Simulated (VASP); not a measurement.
# Sc (P6_3/mmc) in VASP: further runs

Sc is run at these levels: PBE; tasks: single point.

Everything below comes from runs of VASP 6.6.1. Logs are shortened: lines on timing, memory, paths and dates and some standing lists are left out, and cuts for length are marked.

## Step 1: The cell of the first run

It takes space group P6_3/mmc (No. 194, hexagonal). Conventional cell: a = 3.309 Å, b = 3.309 Å, c = 5.273 Å, α = 90.00°, β = 90.00°, γ = 120.00°. Within 4.3 Å of Sc (site symmetry -6m2) lie 12 Sc at 3.26 to 3.31 Å.

## Step 2: Single point, PBE

Contents of INCAR:

```
ALGO     = Normal         # electronic algorithm
EDIFF    = 1E-6           # SCF threshold, eV
ENCUT    = 500            # plane-wave cutoff, eV
GGA      = PE             # functional
GGA_COMPAT= False        
ISIF     = 2              # what is computed and relaxed
ISMEAR   = 0              # smearing method
LASPH    = True           # aspherical terms in the spheres
LCHARG   = False          # write CHGCAR
LREAL    = False          # projectors in reciprocal space
LWAVE    = False          # write WAVECAR
NBANDS   = 18             # bands
NELM     = 120            # most SCF steps
PREC     = Accurate       # precision mode
SIGMA    = 0.1            # smearing width, eV
```

Contents of KPOINTS:

```
k-points
0
Gamma
  6 6 4
```

Contents of POSCAR:

```
Sc
1.0
    3.3090000000      0.0000000000      0.0000000000
   -1.6545000000      2.8656780611      0.0000000000
    0.0000000000      0.0000000000      5.2733000000
Sc
2
Direct
    0.3333333333      0.6666666667      0.2500000000
    0.6666666667      0.3333333333      0.7500000000
```

Potentials or basis: VASP PAW PBE potentials, release 64 (Sc_sv).

On the command line:

```
> cat potpaw_PBE.64/Sc_sv/POTCAR > POTCAR
> mpirun -np 1 vasp_std > vasp.out
```

OUTCAR:

```text
EDIFF = 1E-6
   ENCUT = 500
   GGA = PE
   ISIF = 2
   ISMEAR = 0
   LASPH = True
   LREAL = False
   NELM = 120
   PREC = Accurate

 ion  position               nearest neighbor table
   1  0.333  0.667  0.250-   2 3.26   2 3.26   2 3.26   2 3.26   2 3.26   2 3.26
   2  0.667  0.333  0.750-   1 3.26   1 3.26   1 3.26   1 3.26   1 3.26   1 3.26

  LATTYP: Found a hexagonal cell.
 ALAT       =     3.3090000000
 C/A-ratio  =     1.5936234512

  Lattice vectors:

 A1 = (   3.3090000000,   0.0000000000,   0.0000000000)
 A2 = (  -1.6545000000,   2.8656780611,   0.0000000000)
 A3 = (   0.0000000000,   0.0000000000,   5.2733000000)

Analysis of symmetry for initial positions (statically):
=====================================================================
 Subroutine PRICEL returns:
 Original cell was already a primitive cell.

 Routine SETGRP: Setting up the symmetry group for a
 hexagonal supercell.

 Subroutine GETGRP returns: Found 24 space group operations
 (whereof 12 operations were pure point group operations)
 out of a pool of 24 trial point group operations.

The static configuration has the point symmetry D_3d.
 The point group associated with its full space group is D_6h.

Analysis of symmetry for dynamics (positions and initial velocities):
=====================================================================
 Subroutine PRICEL returns:
 Original cell was already a primitive cell.

 Routine SETGRP: Setting up the symmetry group for a
 hexagonal supercell.

 Subroutine GETGRP returns: Found 24 space group operations
 (whereof 12 operations were pure point group operations)
 out of a pool of 24 trial point group operations.

The dynamic configuration has the point symmetry D_3d.
 The point group associated with its full space group is D_6h.

 Subroutine INISYM returns: Found 24 space group operations
 (whereof 12 operations are pure point group operations),
 and found     1 'primitive' translations

----------------------------------------------------------------------------------------

                                     Primitive cell

  volume of cell :      50.0042

  direct lattice vectors                    reciprocal lattice vectors
     3.309000000  0.000000000  0.000000000     0.302206105  0.174478776  0.000000000
    -1.654500000  2.865678061  0.000000000     0.000000000  0.348957552  0.000000000
     0.000000000  0.000000000  5.273300000     0.000000000  0.000000000  0.189634574

  length of vectors
     3.309000000  3.309000000  5.273300000     0.348957552  0.348957552  0.189634574

  position of ions in fractional coordinates (direct lattice)
     0.333333333  0.666666667  0.250000000
     0.666666667  0.333333333  0.750000000

  ion indices of the primitive-cell ions
   primitive index   ion index
                 1           1
                 2           2

----------------------------------------------------------------------------------------

 KPOINTS: k-points

Automatic generation of k-mesh.
 Grid dimensions read from file:
 generate k-points for:    6    6    4

 Generating k-lattice:

  Cartesian coordinates                     Fractional coordinates (reciprocal lattice)
     0.050367684  0.029079796  0.000000000     0.166666667  0.000000000  0.000000000
     0.000000000  0.058159592  0.000000000     0.000000000  0.166666667  0.000000000
     0.000000000  0.000000000  0.047408644     0.000000000  0.000000000  0.250000000

  Length of vectors
     0.058159592  0.058159592  0.047408644

  Shift w.r.t. Gamma in fractional coordinates (k-lattice)
     0.000000000  0.000000000  0.000000000

 Subroutine IBZKPT returns following result:
 ===========================================

 Found     21 irreducible k-points:

 Following reciprocal coordinates:
            Coordinates               Weight
  0.000000  0.000000  0.000000      1.000000
  0.166667  0.000000  0.000000      6.000000
  0.333333  0.000000  0.000000      6.000000
  0.500000  0.000000  0.000000      3.000000
  0.166667  0.166667  0.000000      6.000000
  0.333333  0.166667  0.000000     12.000000
[... 13 lines left out ...]
  0.333333  0.166667  0.500000     12.000000
  0.333333  0.333333  0.500000      2.000000
   k-points           NKPTS =     21   k-points in BZ     NKDIM =     21   number of bands    NBANDS=     18
   number of dos      NEDOS =    301   number of ions     NIONS =      2
   total plane-waves  NPLWV =  23040
   dimension x,y,z NGX =    24 NGY =   24 NGZ =   40
   dimension x,y,z NGXF=    48 NGYF=   48 NGZF=   80
   ions per type =               2
   NGX,Y,Z   is equivalent  to a cutoff of  12.06, 12.06, 12.61 a.u.
   NGXF,Y,Z  is equivalent  to a cutoff of  24.12, 24.12, 25.22 a.u.
 SYSTEM =  unknown system
   PREC   = accura    normal or accurate (medium, high low for compatibility)
   ISTART =      0    job   : 0-new  1-cont  2-samecut
   ICHARG =      2    charge: 1-file 2-atom 10-const
   ISPIN  =      1    spin polarized calculation?
   LNONCOLLINEAR =      F non collinear calculations
   LSORBIT =      F    spin-orbit coupling
   LASPH  =      T    aspherical Exc in radial PAW
   ENCUT  =  500.0 eV  36.75 Ry    6.06 a.u.   6.03  6.03  9.61*2*pi/ulx,y,z
   NELM   =    120;   NELMIN=  2; NELMDL= -5     # of ELM steps
   EDIFF  = 0.1E-05   stopping-criterion for ELM
   LREAL  =      F    real-space projection
   EDIFFG = 0.1E-04   stopping-criterion for IOM
   NSW    =      0    number of steps for IOM
   IBRION =     -1    ionic relax: 0-MD 1-quasi-New 2-CG
   NFREE  =      0    steps in history (QN), initial steepest desc. (CG)
   ISIF   =      2    stress and relaxation
   ISYM   =      2    0-nonsym 1-usesym 2-fastsym
   POTIM  = 0.5000    time-step for ionic-motion
   TEBEG  =    0.0;   TEEND  =   0.0 temperature during run
   PSTRESS=    0.0 pullay stress
   NELECT =      22.0000    total number of electrons
   NUPDOWN=      -1.0000    fix difference up-down
   EMIN   =  10.00;   EMAX   =-10.00  energy-range for DOS
   EFERMI =   0.00;   METHOD = LEGACY
   ISMEAR =     0;   SIGMA  =   0.10  broadening in eV -4-tet -1-fermi 0-gaus
   EFERMI_NEDOS =   21; number of points for ismear=-14 and -15
   IALGO  =     38    algorithm
   IMIX   =      4    mixing-type and parameters
     AMIX     =   0.40;   BMIX     =  1.00
     AMIX_MAG =   1.60;   BMIX_MAG =  1.00
  volume/ion in A,a.u.               =      25.00       168.72
  Fermi-wavevector in a.u.,A,eV,Ry     =   1.245127  2.352948 21.093660  1.550340
  Thomas-Fermi vector in A             =   2.379363
   LORBIT       =      0    0 simple, 1 ext, 2 COOP (PROOUT), +10 PAW based schemes
   GGA     = PE    functional components
   LHFCALC =     F    Hartree Fock is set to
   AEXX    =    0.0000 exact exchange contribution
   IVDW    =     0    specifies the selected vdW correction
   LEPSILON=     F    determine dielectric tensor
   LRPA    =     F    only Hartree local field effects (RPA)
 non-spin polarized calculation
 Gauss-broadening in eV      SIGMA  =   0.10
  energy-cutoff  :      500.00
  volume of cell :       50.00
 maximum number of plane-waves:      1296
   NGX = 13   NGY = 13   NGZ = 19

 number of electron      22.0000007 magnetization

 Free energy of the ion-electron system (eV)
  ---------------------------------------------------
  ext. energy  EPLUGINS =         0.00000000
  ---------------------------------------------------
  free energy    TOTEN  =       -12.51299458 eV

  energy without entropy =      -12.49721258  energy(sigma->0) =      -12.50510358

 E-fermi :   3.6133     XC(G=0):  -9.8204

 val. band max:        3.5442872960   @ k =   0.3333   0.1667   0.2500
 cond. band min:       3.6405322121   @ k =   0.1667   0.0000   0.0000
 fundamental gap:      0.0962449161
 Fermi energy:         3.6133145290

 k-point     1 :       0.0000    0.0000    0.0000
  band No.  band energies     occupation
      1     -45.8549      2.00000
      2     -45.7938      2.00000
      3     -24.6519      2.00000
      4     -24.3423      2.00000
      5     -24.3423      2.00000
      6     -24.2860      2.00000
[... 10 lines left out ...]
     17       5.9669      0.00000
     18       5.9669      0.00000

 k-point     2 :       0.1667    0.0000    0.0000
  band No.  band energies     occupation
      1     -45.8430      2.00000
      2     -45.7892      2.00000
      3     -24.6191      2.00000
      4     -24.4082      2.00000
      5     -24.3637      2.00000
      6     -24.3537      2.00000
[... 10 lines left out ...]
     17       5.7951      0.00000
     18       5.9764      0.00000

 k-point     3 :       0.3333    0.0000    0.0000
  band No.  band energies     occupation
      1     -45.8170      2.00000
      2     -45.7820      2.00000
      3     -24.5421      2.00000
      4     -24.5397      2.00000
      5     -24.4823      2.00000
      6     -24.4038      2.00000
[... 10 lines left out ...]
     17       6.6751      0.00000
     18       6.8677      0.00000

 k-point     4 :       0.5000    0.0000    0.0000
  band No.  band energies     occupation
      1     -45.8012      2.00000
      2     -45.7812      2.00000
      3     -24.6097      2.00000
      4     -24.5439      2.00000
      5     -24.4812      2.00000
      6     -24.4232      2.00000
[... 312 lines left out ...]
      4     -24.5383      2.00000
      5     -24.3836      2.00000
      6     -24.3836      2.00000
[... 10 lines left out ...]
     17       6.9839      0.00000
     18       6.9845      0.00000

 k-point    20 :       0.3333    0.1667    0.5000
  band No.  band energies     occupation
      1     -45.7912      2.00000
      2     -45.7912      2.00000
      3     -24.6017      2.00000
      4     -24.6017      2.00000
      5     -24.4295      2.00000
      6     -24.4295      2.00000
[... 10 lines left out ...]
     17       7.3144      0.00000
     18       7.3148      0.00000

 k-point    21 :       0.3333    0.3333    0.5000
  band No.  band energies     occupation
      1     -45.7870      2.00000
      2     -45.7870      2.00000
      3     -24.5789      2.00000
      4     -24.5789      2.00000
      5     -24.4963      2.00000
      6     -24.4963      2.00000
[... 10 lines left out ...]
     17       7.1852      0.00000
     18       7.1852      0.00000

------------------------ aborting loop because EDIFF is reached ----------------------------------------

  FORCE on cell =-STRESS in cart. coord.  units (eV):
  Direction    XX          YY          ZZ          XY          YZ          ZX
  --------------------------------------------------------------------------------------
  -------------------------------------------------------------------------------------
  Total       -0.0124451     -0.0124451     -0.7441807      0.0000000      0.0000000      0.0000000
  in kB       -0.3987508     -0.3987508    -23.8441784      0.0000000      0.0000000      0.0000000
  external PRESSURE =      -8.2138934 kB  Pullay stress =       0.0000000 kB

 VOLUME and BASIS-vectors are now :
 -----------------------------------------------------------------------------
  energy-cutoff  :      500.00
  volume of cell :       50.00
      direct lattice vectors                 reciprocal lattice vectors
     3.309000000  0.000000000  0.000000000     0.302206105  0.174478776  0.000000000
    -1.654500000  2.865678061  0.000000000     0.000000000  0.348957552  0.000000000
     0.000000000  0.000000000  5.273300000     0.000000000  0.000000000  0.189634574

 POSITION                                       TOTAL-FORCE (eV/Angst)
 -----------------------------------------------------------------------------------
     -0.00000      1.91045      1.31832        -0.000000      0.000000      0.000000
      1.65450      0.95523      3.95498         0.000000     -0.000000      0.000000
 -----------------------------------------------------------------------------------
    total drift:                               -0.000000      0.000000     -0.000000

  FREE ENERGIE OF THE ION-ELECTRON SYSTEM (eV)
  ---------------------------------------------------
  free  energy   TOTEN  =       -12.5129945793 eV

  energy  without entropy=      -12.4972125810  energy(sigma->0) =      -12.50510358
```

Wall time 13 s (1 thread of Intel Xeon Platinum 8259CL at 2.50GHz (Skylake/Cascade Lake), shared host); peak memory 0.16 GiB.

Results:

* Free energy: -12.5130 eV
* Pressure: -0.8 GPa
* Band gap on the k mesh: zero (bands 11 and 12 overlap by 1.33 eV)

Caveat: the k points lie up to 0.37 Å⁻¹ apart, too coarse for converged energies and pressures of a metal.

## Step 3: Single point, PBE

Contents of INCAR:

```
SYSTEM = Sc
PREC     = Accurate       ! precision mode
ENCUT    = 500            ! plane-wave cutoff, eV
EDIFF    = 1E-6           ! SCF threshold, eV
ISMEAR   = 0              ! smearing method
SIGMA    = 0.1            ! smearing width, eV
LREAL    = .FALSE.        ! projectors in reciprocal space
LASPH    = .TRUE.         ! aspherical terms in the spheres
NELM     = 120            ! most SCF steps
ALGO     = Normal         ! electronic algorithm
ISIF     = 2              ! what is computed and relaxed
LWAVE    = .FALSE.        ! write WAVECAR
LCHARG   = .TRUE.         ! write CHGCAR
GGA      = PE             ! functional
LELF     = .TRUE.         ! ELF
LVHAR    = .TRUE.       
NBANDS   = 18             ! bands
GGA_COMPAT= .FALSE.
```

Contents of KPOINTS:

```
regular mesh
0
G
  15 15 8
  0 0 0
```

POSCAR is that of step 2.

Potentials or basis: VASP PAW PBE potentials, release 64 (Sc_sv).

On the command line:

```
> cat potpaw_PBE.64/Sc_sv/POTCAR > POTCAR
> mpirun -np 1 vasp_std > vasp.out
```

It took 61 s on 1 thread of Intel Xeon Platinum 8259CL at 2.50GHz (Skylake/Cascade Lake), shared host; peak memory 0.22 GiB.

It converged, with:

```
Free energy            : -12.5023 eV
Pressure               : -0.7 GPa
Band gap on the k mesh : zero (bands 11 and 12 overlap by 1.35 eV)
```

Stress tensor (GPa, compression positive):
```
-0.14  0.00  0.00
 0.00 -0.14  0.00
 0.00  0.00 -1.85
```

Levels at points of the mesh, in eV from the Fermi level:
```
           k point  band 8  band 9  band 10  band 11  band 12  band 13  band 14  band 15
(0.00, 0.00, 0.00)  -27.87   -5.11    -1.66     0.42     1.59     1.59     1.70     2.00
(0.00, 0.00, 0.50)  -27.92   -3.63    -3.63     0.88     0.88     1.53     1.53     1.53
```

The gap in the log of VASP goes by the Fermi energy; the results here count the filled bands.